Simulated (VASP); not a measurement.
# CuF (P4/mmm) in VASP: relaxation of cell and atoms with PBE

Aim: the relaxation of cell and atoms of CuF with PBE.

Program: VASP 6.6.1. These are calculated values, not measurements. Logs are shortened: lines on timing, memory, paths and dates and some standing lists are left out, and cuts for length are marked.

## (1) The cell of the first run

Symmetry: P4/mmm, No. 123, tetragonal system. The conventional cell has a = 2.471 Å, b = 2.471 Å, c = 3.417 Å, α = 90.00°, β = 90.00°, γ = 90.00°. Cu (site symmetry 4/mmm) has 8 F at 2.44 Å and 4 Cu at 2.47 Å within 3.2 Å. Within 3.2 Å of F (site symmetry 4/mmm) lie 8 Cu at 2.44 Å and 4 F at 2.47 Å.

The cell was generated, and may not be a known phase.

## (2) Relaxation of cell and atoms, PBE, collinear spin

INCAR

```
SYSTEM = CuF
ALGO = Normal ; EDIFF = 1E-7
EDIFFG = -0.04 ; ENCUT = 820
GGA = PE ; GGA_COMPAT = .FALSE.
IBRION = 2 ; ISIF = 3
ISMEAR = 0 ; ISPIN = 2
LASPH = .TRUE. ; LCHARG = .FALSE.
LMAXMIX = 4 ; LORBIT = 11
LREAL = .FALSE. ; LWAVE = .FALSE.
MAGMOM = 1 0 ; NELM = 200
NELMIN = 4 ; NSW = 90
PREC = Accurate ; SIGMA = 0.1
```

KPOINTS

```
k-points
0
G
  8 8 6
  0 0 0
```

POSCAR

```
CuF
1.0
    2.4710065500      0.0000000000      0.0000000000
    0.0000000000      2.4710065500      0.0000000000
    0.0000000000      0.0000000000      3.4165013900
Cu F
1 1
Direct
    0.0000000000      0.0000000000      0.0000000000
    0.5000000000      0.5000000000      0.5000000000
```

Potentials or basis: VASP PAW PBE potentials, release 64 (Cu_sv_GW, F).

Run with:

```
$ cat potpaw_PBE.64/Cu_sv_GW/POTCAR potpaw_PBE.64/F/POTCAR > POTCAR
$ mpirun -np 1 vasp_std > vasp.out
```

OUTCAR:

```text
SYSTEM = CuF
   EDIFF = 1E-7
   EDIFFG = -0.04
   ENCUT = 820
   GGA = PE
   IBRION = 2
   ISIF = 3
   ISMEAR = 0
   ISPIN = 2
   LASPH = .TRUE.
   LORBIT = 11
   LREAL = .FALSE.
   NELM = 200
   NELMIN = 4
   NSW = 90
   PREC = Accurate

 ion  position               nearest neighbor table
   1  0.000  0.000  0.000-
   2  0.500  0.500  0.500-

  LATTYP: Found a simple tetragonal cell.
 ALAT       =     2.4710065500
 C/A-ratio  =     1.3826355054

  Lattice vectors:

 A1 = (   2.4710065500,   0.0000000000,   0.0000000000)
 A2 = (   0.0000000000,   2.4710065500,   0.0000000000)
 A3 = (   0.0000000000,   0.0000000000,   3.4165013900)

Analysis of symmetry for initial positions (statically):
=====================================================================
 Subroutine PRICEL returns:
 Original cell was already a primitive cell.

 Routine SETGRP: Setting up the symmetry group for a
 simple tetragonal supercell.

 Subroutine GETGRP returns: Found 16 space group operations
 (whereof 16 operations were pure point group operations)
 out of a pool of 16 trial point group operations.

The static configuration has the point symmetry D_4h.

Analysis of symmetry for dynamics (positions and initial velocities):
=====================================================================
 Subroutine PRICEL returns:
 Original cell was already a primitive cell.

 Routine SETGRP: Setting up the symmetry group for a
 simple tetragonal supercell.

 Subroutine GETGRP returns: Found 16 space group operations
 (whereof 16 operations were pure point group operations)
 out of a pool of 16 trial point group operations.

The dynamic configuration has the point symmetry D_4h.

Analysis of structural, dynamic, and magnetic symmetry:
=====================================================================
 Subroutine PRICEL returns:
 Original cell was already a primitive cell.

 Routine SETGRP: Setting up the symmetry group for a
 simple tetragonal supercell.

 Subroutine GETGRP returns: Found 16 space group operations
 (whereof 16 operations were pure point group operations)
 out of a pool of 16 trial point group operations.

The overall configuration has the point symmetry D_4h.

 Subroutine INISYM returns: Found 16 space group operations
 (whereof 16 operations are pure point group operations),
 and found     1 'primitive' translations

----------------------------------------------------------------------------------------

                                     Primitive cell

  volume of cell :      20.8607

  direct lattice vectors                    reciprocal lattice vectors
     2.471006550  0.000000000  0.000000000     0.404693383  0.000000000  0.000000000
     0.000000000  2.471006550  0.000000000     0.000000000  0.404693383  0.000000000
     0.000000000  0.000000000  3.416501390     0.000000000  0.000000000  0.292697086

  length of vectors
     2.471006550  2.471006550  3.416501390     0.404693383  0.404693383  0.292697086

  position of ions in fractional coordinates (direct lattice)
     0.000000000  0.000000000  0.000000000
     0.500000000  0.500000000  0.500000000

  ion indices of the primitive-cell ions
   primitive index   ion index
                 1           1
                 2           2

----------------------------------------------------------------------------------------

 KPOINTS: k-points

Automatic generation of k-mesh.
 Grid dimensions read from file:
 generate k-points for:    8    8    6

 Generating k-lattice:

  Cartesian coordinates                     Fractional coordinates (reciprocal lattice)
     0.050586673  0.000000000  0.000000000     0.125000000  0.000000000  0.000000000
     0.000000000  0.050586673  0.000000000     0.000000000  0.125000000  0.000000000
     0.000000000  0.000000000  0.048782848     0.000000000  0.000000000  0.166666667

  Length of vectors
     0.050586673  0.050586673  0.048782848

  Shift w.r.t. Gamma in fractional coordinates (k-lattice)
     0.000000000  0.000000000  0.000000000

 Subroutine IBZKPT returns following result:
 ===========================================

 Found     60 irreducible k-points:

 Following reciprocal coordinates:
            Coordinates               Weight
  0.000000  0.000000  0.000000      1.000000
  0.125000  0.000000  0.000000      4.000000
  0.250000  0.000000  0.000000      4.000000
  0.375000  0.000000  0.000000      4.000000
  0.500000  0.000000  0.000000      2.000000
  0.125000  0.125000  0.000000      4.000000
[... 16 lines left out ...]
  0.375000  0.125000  0.166667     16.000000
  0.500000  0.125000  0.166667      8.000000
 [... further k-points ...]
   k-points           NKPTS =     60   k-points in BZ     NKDIM =     60   number of bands    NBANDS=     18
   number of dos      NEDOS =    301   number of ions     NIONS =      2
   total plane-waves  NPLWV =  18432
   dimension x,y,z NGX =    24 NGY =   24 NGZ =   32
   dimension x,y,z NGXF=    48 NGYF=   48 NGZF=   64
   ions per type =               1   1
   NGX,Y,Z   is equivalent  to a cutoff of  16.15, 16.15, 15.57 a.u.
   NGXF,Y,Z  is equivalent  to a cutoff of  32.29, 32.29, 31.14 a.u.
 SYSTEM =  CuF
   PREC   = accura    normal or accurate (medium, high low for compatibility)
   ISTART =      0    job   : 0-new  1-cont  2-samecut
   ICHARG =      2    charge: 1-file 2-atom 10-const
   ISPIN  =      2    spin polarized calculation?
   LNONCOLLINEAR =      F non collinear calculations
   LSORBIT =      F    spin-orbit coupling
   LASPH  =      T    aspherical Exc in radial PAW
   ENCUT  =  820.0 eV  60.27 Ry    7.76 a.u.   5.77  5.77  7.98*2*pi/ulx,y,z
   NELM   =    200;   NELMIN=  4; NELMDL= -5     # of ELM steps
   EDIFF  = 0.1E-06   stopping-criterion for ELM
   LREAL  =      F    real-space projection
   EDIFFG = -.4E-01   stopping-criterion for IOM
   NSW    =     90    number of steps for IOM
   IBRION =      2    ionic relax: 0-MD 1-quasi-New 2-CG
   NFREE  =      1    steps in history (QN), initial steepest desc. (CG)
   ISIF   =      3    stress and relaxation
   ISYM   =      2    0-nonsym 1-usesym 2-fastsym
   POTIM  = 0.5000    time-step for ionic-motion
   TEBEG  =    0.0;   TEEND  =   0.0 temperature during run
   PSTRESS=    0.0 pullay stress
   NELECT =      26.0000    total number of electrons
   NUPDOWN=      -1.0000    fix difference up-down
   EMIN   =  10.00;   EMAX   =-10.00  energy-range for DOS
   EFERMI =   0.00;   METHOD = LEGACY
   ISMEAR =     0;   SIGMA  =   0.10  broadening in eV -4-tet -1-fermi 0-gaus
   EFERMI_NEDOS =   21; number of points for ismear=-14 and -15
   IALGO  =     38    algorithm
   IMIX   =      4    mixing-type and parameters
     AMIX     =   0.40;   BMIX     =  1.00
     AMIX_MAG =   1.60;   BMIX_MAG =  1.00
  volume/ion in A,a.u.               =      10.43        70.39
  Fermi-wavevector in a.u.,A,eV,Ry     =   1.761798  3.329316 42.231568  3.103933
  Thomas-Fermi vector in A             =   2.830297
   LORBIT       =     11    0 simple, 1 ext, 2 COOP (PROOUT), +10 PAW based schemes
   GGA     = PE    functional components
   LHFCALC =     F    Hartree Fock is set to
   AEXX    =    0.0000 exact exchange contribution
   IVDW    =     0    specifies the selected vdW correction
   LEPSILON=     F    determine dielectric tensor
   LRPA    =     F    only Hartree local field effects (RPA)
 conjugate gradient relaxation of ions
 spin polarized calculation
 Gauss-broadening in eV      SIGMA  =   0.10
  energy-cutoff  :      820.00
  volume of cell :       20.86
 maximum number of plane-waves:      1136
 NGX is ok and might be reduce to    24

--------------------------------------- Ionic step        1  -------------------------------------------

 number of electron      26.0000006 magnetization      -0.0004834

 number of electron      26.0000006 magnetization       0.0000051

 Free energy of the ion-electron system (eV)
  ---------------------------------------------------
  ext. energy  EPLUGINS =         0.00000000
  ---------------------------------------------------
  free energy    TOTEN  =        -6.80352297 eV

  energy without entropy =       -6.80250677  energy(sigma->0) =       -6.80301487

------------------------ aborting loop because EDIFF is reached ----------------------------------------

  FORCE on cell =-STRESS in cart. coord.  units (eV):
  Direction    XX          YY          ZZ          XY          YZ          ZX
  --------------------------------------------------------------------------------------
  -------------------------------------------------------------------------------------
  Total        1.4333382      1.4333382     -1.5526348      0.0000000      0.0000000     -0.0000000
  in kB      110.0854364    110.0854364   -119.2478354      0.0000000      0.0000000     -0.0000000
  external PRESSURE =      33.6410125 kB  Pullay stress =       0.0000000 kB
[... 99 lines left out ...]
--------------------------------------- Ionic step        4  -------------------------------------------

 number of electron      25.9999987 magnetization      -0.0000006

 number of electron      25.9999987 magnetization       0.0000003

 E-fermi :   3.9813     XC(G=0): -11.7156

 val. band max:        3.8998855897   @ k =   0.5000   0.3750   0.3333
 cond. band min:       4.0063000185   @ k =   0.1250   0.1250   0.0000
 fundamental gap:      0.1064144288
 Fermi energy:         3.9813113405

 spin component 1

 k-point     1 :       0.0000    0.0000    0.0000
  band No.  band energies     occupation
      1    -106.5815      1.00000
      2     -64.0446      1.00000
      3     -64.0446      1.00000
      4     -63.9293      1.00000
      5     -19.4585      1.00000
      6      -0.6182      1.00000
[... 10 lines left out ...]
     17      20.4625      0.00000
[... 1179 lines left out ...]
--------------------------------------- Ionic step        9  -------------------------------------------

 number of electron      25.9999984 magnetization      -0.0000001

 number of electron      25.9999984 magnetization       0.0000001

 Free energy of the ion-electron system (eV)
  ---------------------------------------------------
  ext. energy  EPLUGINS =         0.00000000
  ---------------------------------------------------
  free energy    TOTEN  =        -6.99287994 eV

  energy without entropy =       -6.98753995  energy(sigma->0) =       -6.99020995

 E-fermi :   4.5257     XC(G=0): -11.9661

 val. band max:        4.5146844889   @ k =   0.1250   0.1250   0.0000
 cond. band min:       4.5357963430   @ k =   0.5000   0.5000   0.0000
 fundamental gap:      0.0211118541
 Fermi energy:         4.5256594684

 spin component 1

 k-point     1 :       0.0000    0.0000    0.0000
  band No.  band energies     occupation
      1    -106.0388      1.00000
      2     -63.4915      1.00000
      3     -63.4915      1.00000
      4     -63.4165      1.00000
      5     -19.3088      1.00000
      6      -0.1306      1.00000
[... 10 lines left out ...]
     17      20.4981      0.00000
[... 1021 lines left out ...]
  FREE ENERGIE OF THE ION-ELECTRON SYSTEM (eV)
  ---------------------------------------------------
  free  energy   TOTEN  =        -6.9928799391 eV

  energy  without entropy=       -6.9875399520  energy(sigma->0) =       -6.99020995

 reached required accuracy - stopping structural energy minimisation

 total charge

# of ion       s       p       d       f       tot
--------------------------------------------------
    1        2.134   6.136   9.122   0.003  17.395
    2        1.749   4.269   0.000   0.000   6.018
--------------------------------------------------
tot          3.883  10.406   9.122   0.003  23.413

 magnetization (x)

# of ion       s       p       d       f       tot
--------------------------------------------------
    1        0.000   0.000   0.000  -0.000   0.000
    2        0.000   0.000   0.000   0.000   0.000
--------------------------------------------------
tot          0.000   0.000   0.000  -0.000   0.000
```

Wall time 4.9 min (1 thread of Intel Xeon 6975P-C (Granite Rapids), shared host); peak memory 0.24 GiB.

Results:

```yaml
Free_energy: -6.9929 eV
Relaxed_volume: 10.71 Å³/atom
Relaxed_cell: a = 2.706 Å, b = 2.706 Å, c = 2.927 Å, α = 90.00°, β = 90.00°, γ = 90.00°
Space_group_after_relaxing_to_0.1_Å: P4/mmm (No. 123)
Energy_gained_by_relaxing: 94.7 meV/atom
Ionic_steps: 9
Pressure_after_relaxing: -0.2 GPa
Band_gap_on_the_k_mesh: zero (filled and empty bands overlap)
Net_moment: 0.00 μB per cell
Valence_electrons_inside_the_program's_atomic_spheres: Cu 17.39; F 6.02
```

Stress tensor (GPa, compression positive):
```
-0.02  0.00  0.00
 0.00 -0.02  0.00
 0.00  0.00 -0.47
```

Step by step:
| step | energy change (eV) | largest force (eV/Å) | pressure (GPa) | volume (Å³) |
| --- | --- | --- | --- | --- |
| 1 | 0.0000 | 0.0000 | 3.36 | 20.86 |
| 2 | -0.1138 | 0.0000 | -0.35 | 21.49 |
| 3 | -0.1690 | 0.0000 | -4.87 | 22.42 |
| 4 | -0.1685 | 0.0000 | -4.15 | 22.34 |
| 5 | -0.1863 | 0.0000 | 0.98 | 21.29 |
| 6 | -0.1862 | 0.0000 | 0.33 | 21.34 |
| 7 | -0.1863 | 0.0000 | 0.50 | 21.31 |
| 8 | -0.1876 | 0.0000 | 0.29 | 21.35 |
| 9 | -0.1894 | 0.0000 | -0.17 | 21.43 |

Final structure:
```cif
data_structure
_symmetry_space_group_name_H-M 'P 1'
_symmetry_Int_Tables_number 1
_cell_length_a 2.7056
_cell_length_b 2.7056
_cell_length_c 2.9274
_cell_angle_alpha 90.000
_cell_angle_beta 90.000
_cell_angle_gamma 90.000
_cell_volume 21.43
loop_
_atom_site_label
_atom_site_type_symbol
_atom_site_fract_x
_atom_site_fract_y
_atom_site_fract_z
_atom_site_occupancy
Cu1 Cu 0.00000 0.00000 0.00000 1
F1 F 0.50000 0.50000 0.50000 1
```

Levels at points of the mesh, in eV from the Fermi level:
Spin up:
```csv
k point,band 9,band 10,band 11,band 12,band 13,band 14,band 15,band 16,band 17,band 18
"(0.00, 0.00, 0.00)",-2.22,-1.92,-1.49,-0.39,-0.39,-0.33,14.42,15.05,15.97,17.44
"(0.50, 0.00, 0.00)",-1.58,-0.34,-0.33,-0.30,-0.21,3.93,4.93,14.75,17.13,17.82
"(0.50, 0.50, 0.00)",-1.44,-1.35,-0.86,-0.86,0.01,5.55,8.42,8.42,14.21,20.40
"(0.00, 0.00, 0.50)",-1.77,-0.66,-0.30,-0.12,-0.12,4.04,4.39,16.87,16.87,17.69
"(0.50, 0.00, 0.50)",-1.80,-1.15,-0.78,-0.60,-0.10,4.50,7.74,8.94,14.89,22.64
"(0.50, 0.50, 0.50)",-0.20,-0.09,-0.07,-0.07,0.02,6.68,6.68,7.29,11.06,17.22
```
Spin down:
```
           k point  band 9  band 10  band 11  band 12  band 13  band 14  band 15  band 16  band 17  band 18
(0.00, 0.00, 0.00)   -2.22    -1.92    -1.49    -0.39    -0.39    -0.33    14.42    15.05    15.97    17.44
(0.50, 0.00, 0.00)   -1.58    -0.34    -0.33    -0.30    -0.21     3.93     4.93    14.75    17.13    17.82
(0.50, 0.50, 0.00)   -1.44    -1.35    -0.86    -0.86     0.01     5.55     8.42     8.42    14.21    20.40
(0.00, 0.00, 0.50)   -1.77    -0.66    -0.30    -0.12    -0.12     4.04     4.39    16.87    16.87    17.69
(0.50, 0.00, 0.50)   -1.80    -1.15    -0.78    -0.60    -0.10     4.50     7.74     8.94    14.89    22.64
(0.50, 0.50, 0.50)   -0.20    -0.09    -0.07    -0.07     0.02     6.68     6.68     7.29    11.06    17.22
```

Caveat: semilocal functionals underestimate gaps, and a narrow one can read as zero. With open d or f shells a metallic result of PBE can be an artefact of self-interaction; +U or a hybrid may open a gap.

The gap in the log of VASP goes by the Fermi energy; the results here count the filled bands.